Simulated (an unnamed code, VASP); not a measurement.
**One calculation of Ti16N15O, two programs**

```
Ti N O
1.0
    -4.25187    4.25187    4.25187
     4.25187   -4.25187    4.25187
     4.25187    4.25187   -4.25187
Ti N O
16 15 1
Direct
  0.00000 0.25000 0.75000
  0.00000 0.50000 0.50000
  0.00000 0.75000 0.25000
  0.25000 0.00000 0.75000
  0.00000 0.00000 0.00000
  0.25000 0.25000 0.50000
  0.23829 0.48829 0.25000
  0.50000 0.75000 0.75000
  0.23829 0.75000 0.98829
  0.50000 0.01171 0.51171
  0.50000 0.25000 0.25000
  0.75000 0.50000 0.75000
  0.50000 0.48829 0.98829
  0.76171 0.75000 0.51171
  0.76171 0.01171 0.25000
  0.75000 0.25000 0.00000
  0.50000 0.99886 0.00114
  0.50000 0.25000 0.75000
  0.74886 0.50114 0.25000
  0.50000 0.50114 0.49886
  0.74886 0.75000 0.00114
  0.74886 0.99886 0.74773
  0.00000 0.25000 0.25000
  0.74886 0.24773 0.49886
  0.00227 0.50114 0.00114
  0.00000 0.75000 0.75000
  0.25114 0.99886 0.25000
  0.99773 0.99886 0.49886
  0.25114 0.25227 0.00114
  0.25114 0.50114 0.75227
  0.25114 0.75000 0.49886
  0.50000 0.75000 0.25000
```

Alike in both runs: functional PBE; k mesh 6 × 6 × 6; occupations gaussian, width 0.1 eV; no spin polarisation.

The unnamed code relaxed the structure, and its values are those at the end. VASP's run is a single point on that final structure, the one shown.

```csv
,VASP,unnamed code
version,VASP 6.6.1,unnamed code
potentials or method,"VASP PAW PBE potentials, release 64 (Ti_sv, N, O)","scalar-relativistic, plane waves, PAW"
plane-wave cutoff (eV),520,420
valence electrons in the cell,273,273
```

|  | VASP | unnamed code | unnamed code less VASP |
| --- | --- | --- | --- |
| gap on the k mesh at the Fermi level (eV) | none | none | - |
| pressure (GPa) | 0.4 | 0.0 | -0.34 |

A gap of «none» marks a metal or a gap that the smearing closes. The functional is the same, so the differences come from potentials, cutoffs and numerics.

Cost of the runs:

- unnamed code: 5.8 min of wall time on 4 threads of an AMD EPYC (Zen 3), started by `dft run input.yaml --threads 4 --pin off --max-ram 10240MiB --backend cpu --events-out ev --progress --plain --runs-dir out`.

Each run was timed once on a host shared with other jobs, which can slow it. The unnamed code's time covers its whole relaxation, of 7 steps. The unnamed code was a development build.
